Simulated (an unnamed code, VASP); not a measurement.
Two plane-wave programs on La2SiF2

The input INCAR:

```
ALGO = Normal
EDIFF = 1E-7
EDIFFG = -0.04
ENCUT = 600
GGA = PE
IBRION = 2
ISIF = 3
ISMEAR = 0
LASPH = T
LCHARG = F
LREAL = F
LWAVE = F
NELM = 80
NSW = 90
PREC = Accurate
SIGMA = 0.1
```

KPOINTS

```
k-points
0
Gamma
  4 4 4
```

The input POSCAR:

```
La2SiF2
1.0
    4.4404512000      0.0000000000      0.0000000000
    0.0000000000      4.4404512000      0.0000000000
    0.0000000000      0.0000000000      5.8523376100
La Si F
2 1 2
Direct
    0.5000000000      0.0000000000      0.5371660400
    0.0000000000      0.5000000000      0.5371660400
    0.0000000000      0.0000000000      0.2577901700
    0.5000000000      0.0000000000      0.0907440700
    0.0000000000      0.5000000000      0.0907440700
```

Input for the unnamed code:

```yaml
crystal:
  lattice:
    - [4.4404512, 0.0, 0.0]
    - [0.0, 4.4404512, 0.0]
    - [0.0, 0.0, 5.85233761]
  atoms:
    - { symbol: La, position: [0.5, 0.0, 0.53716604] }
    - { symbol: La, position: [0.0, 0.5, 0.53716604] }
    - { symbol: Si, position: [0.0, 0.0, 0.25779017] }
    - { symbol: F, position: [0.5, 0.0, 0.09074407] }
    - { symbol: F, position: [0.0, 0.5, 0.09074407] }
basis:
  ecutwfc: 420
kpoints:
  mp_grid: { grid: [4, 4, 4] }
hamiltonian:
  xc: pbe
scf:
  occupations: { method: gaussian, width: 0.1 }
  lower_state_search: "off"
output:
  forces: true
  stress: true
  eigenvalues: true
relax:
  adjacent_minimum: "off"
  f_tol: 0.04
  max_steps: 70
  cell: { stress_tol: 0.4 }
```

Alike in both runs: task relaxation of cell and atoms; functional PBE; k mesh 4 × 4 × 4; occupations gaussian, width 0.1 eV; no spin polarisation.

|  | VASP | unnamed code |
| --- | --- | --- |
| version | VASP 6.6.1 | unnamed code |
| potentials or method | VASP PAW PBE potentials, release 64 (La, Si, F), cutoff 600 eV | scalar-relativistic, plane waves, PAW |
| valence electrons in the cell | 40 | 40 |

VASP gave:

* gap on the k mesh at the Fermi level, each at its own relaxed structure (eV): none
* relaxed volume (Å³/atom): 30.84
* relaxed cell length with the largest relative difference (Å): 5.778

Q: Estimate the unnamed code's values.

A: gap on the k mesh at the Fermi level, each at its own relaxed structure (eV): none; relaxed volume (Å³/atom): 33.86; relaxed cell length with the largest relative difference (Å): 6.061.

A gap of «none» marks a metal or a gap that the smearing closes. One of these differences is far larger than is usual between the two programs; its cause wasn't traced.

Neither program's run includes spin-orbit coupling. Noted on VASP's run: the volume moved by over 15 %.

Time and hardware:

- unnamed code: 175 s of wall time on 1 thread of an Arm Neoverse V2, started by `dft run input.yaml --threads 1 --pin off --max-ram 2560MiB --backend cpu --events-out ev --progress --plain --runs-dir out`.

Each run was timed once on a shared host, so it is rough. The unnamed code's time covers its whole relaxation, of 26 steps. The unnamed code was a development build. These times show the scale of the cost.
